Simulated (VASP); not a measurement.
Set up this calculation in VASP 6.6.1, as the native input.

- Task: single point
- Functional: LDA
- Potentials or basis: VASP PAW LDA potentials, release 64 (Si, O)
- Cutoff: 600 eV
- k mesh: 4 × 6 × 6
- Occupations: gaussian, width 0.02 eV
- Spin: no spin polarisation
- Dipole correction: no
- Further INCAR settings: ALGO = Normal; EDIFF = 1e-06; NBANDS = 44

The structure of SiO2 lies in POSCAR:

```
SiO2
1.0
    8.2529856954      0.0000000000      0.0000000000
    0.0000000000      4.3812870345      2.4787939462
    0.0000000000     -4.3812870345      2.4787939462
Si O
4 8
Direct
    0.9373561880      0.6690029844      0.3399599510
    0.4373561880      0.3399599510      0.6690029844
    0.5626438120      0.6690029844      0.3399599510
    0.0626438120      0.3399599510      0.6690029844
    0.0000000000      0.6037126045      0.6037126045
    0.5430866212      0.0320745828      0.4643074862
    0.2500000000      0.2607978245      0.5750919478
    0.4569133788      0.4643074862      0.0320745828
    0.7500000000      0.5750919478      0.2607978245
    0.0430866212      0.4643074862      0.0320745828
    0.5000000000      0.6037126045      0.6037126045
    0.9569133788      0.0320745828      0.4643074862
```

One way to write it, as run:

INCAR

```
ALGO = Normal
EDIFF = 1E-6
ENCUT = 600
GGA_COMPAT = F
ISIF = 2
ISMEAR = 0
LASPH = T
LCHARG = F
LREAL = F
LWAVE = F
NBANDS = 44
NELM = 120
PREC = Accurate
SIGMA = 0.02
```

KPOINTS

```
k-points
0
Gamma
  4 6 6
```

Potentials or basis: VASP PAW LDA potentials, release 64 (Si, O).

Run with:

```console
$ cat potpaw_LDA.64/Si/POTCAR potpaw_LDA.64/O/POTCAR > POTCAR
$ mpirun -np 1 vasp_std > vasp.out
```

It gave:

- Pressure: 0.3 GPa
- Largest force: 0.024 eV/Å
- Band gap on the k mesh: 5.63 eV

Wall time 4.9 min on 1 thread of Intel(R) Xeon(R) Platinum 8259CL CPU @ 2.50GHz (Skylake/Cascade Lake), with other jobs on the host, peak memory 0.41 GiB.
